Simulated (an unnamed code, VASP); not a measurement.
Two plane-wave programs on Li3C4

The input INCAR:

```
PREC     = Accurate       # precision mode
ENCUT    = 600            # plane-wave cutoff, eV
EDIFF    = 1E-6           # SCF threshold, eV
ISMEAR   = 0              # smearing method
SIGMA    = 0.1            # smearing width, eV
LREAL    = False          # projectors in reciprocal space
LASPH    = True           # aspherical terms in the spheres
NELM     = 100            # most SCF steps
ALGO     = Normal         # electronic algorithm
ISIF     = 3              # what is computed and relaxed
LWAVE    = False          # write WAVECAR
LCHARG   = False          # write CHGCAR
GGA      = PE             # functional
IBRION   = 2              # ionic algorithm
NSW      = 90             # ionic steps
EDIFFG   = -0.04          # ionic threshold
```

File KPOINTS:

```
Automatic mesh
0
Gamma
  6 6 4
```

The input POSCAR:

```
Li3C4
1.0
    3.7556302800      0.0000000000      0.0000000000
   -1.8778151400      3.2524712300      0.0000000000
    0.0000000000      0.0000000000      5.9801997800
Li C
3 4
Direct
    0.6666666700      0.3333333300      0.5000000000
    0.3333333300      0.6666666700      0.5000000000
    0.0000000000      0.0000000000      0.5000000000
    0.6666666700      0.3333333300      0.2325135500
    0.6666666700      0.3333333300      0.7674864500
    0.6666666700      0.3333333300      0.0000000000
    0.0000000000      0.0000000000      0.0000000000
```

Input for the unnamed code:

```yaml
crystal:
  lattice:
    - [3.75563028, 0.0, 0.0]
    - [-1.87781514, 3.25247123, 0.0]
    - [0.0, 0.0, 5.98019978]
  atoms:
    - { symbol: Li, position: [0.66666667, 0.33333333, 0.5] }
    - { symbol: Li, position: [0.33333333, 0.66666667, 0.5] }
    - { symbol: Li, position: [0.0, 0.0, 0.5] }
    - { symbol: C, position: [0.66666667, 0.33333333, 0.23251355] }
    - { symbol: C, position: [0.66666667, 0.33333333, 0.76748645] }
    - { symbol: C, position: [0.66666667, 0.33333333, 0.0] }
    - { symbol: C, position: [0.0, 0.0, 0.0] }
basis:
  ecutwfc: 420
kpoints:
  mp_grid: { grid: [6, 6, 4] }
hamiltonian:
  xc: pbe
scf:
  occupations: { method: gaussian, width: 0.1 }
  lower_state_search: "off"
output:
  forces: true
  stress: true
  eigenvalues: true
relax:
  adjacent_minimum: "off"
  f_tol: 0.04
  max_steps: 70
  cell: { stress_tol: 0.4 }
```

Alike in both runs: task relaxation of cell and atoms; functional PBE; k mesh 6 × 6 × 4; occupations gaussian, width 0.1 eV; no spin polarisation.

```csv
,VASP,unnamed code
version,VASP 6.6.1,unnamed code
potentials or method,"VASP PAW PBE potentials, release 64 (Li_sv, C), cutoff 600 eV","scalar-relativistic, plane waves, PAW"
valence electrons in the cell,25,25
```

|  | VASP | unnamed code | unnamed code less VASP |
| --- | --- | --- | --- |
| gap on the k mesh at the Fermi level, each at its own relaxed structure (eV) | none | none | - |
| relaxed volume (Å³/atom) | 13.60 | 13.46 | -0.144 |
| relaxed cell length with the largest relative difference (Å) | 4.251 | 4.232 | -0.0193 |

A gap of «none» marks a metal or a gap that the smearing closes.

Noted on VASP's run: the cutoff is short for stress, so the pressure is rough; the volume moved by over 15 %.

Time and hardware:

- unnamed code: 25 s of wall time on 1 thread of an Arm Neoverse V2, started by `dft run input.yaml --threads 1 --pin off --max-ram 2560MiB --backend cpu --events-out ev --progress --plain --runs-dir out`.

Each time is that of a single run on a shared host, so it is rough. The unnamed code's time covers its whole relaxation, of 9 steps. The unnamed code was a development build. These times show the scale of the cost.
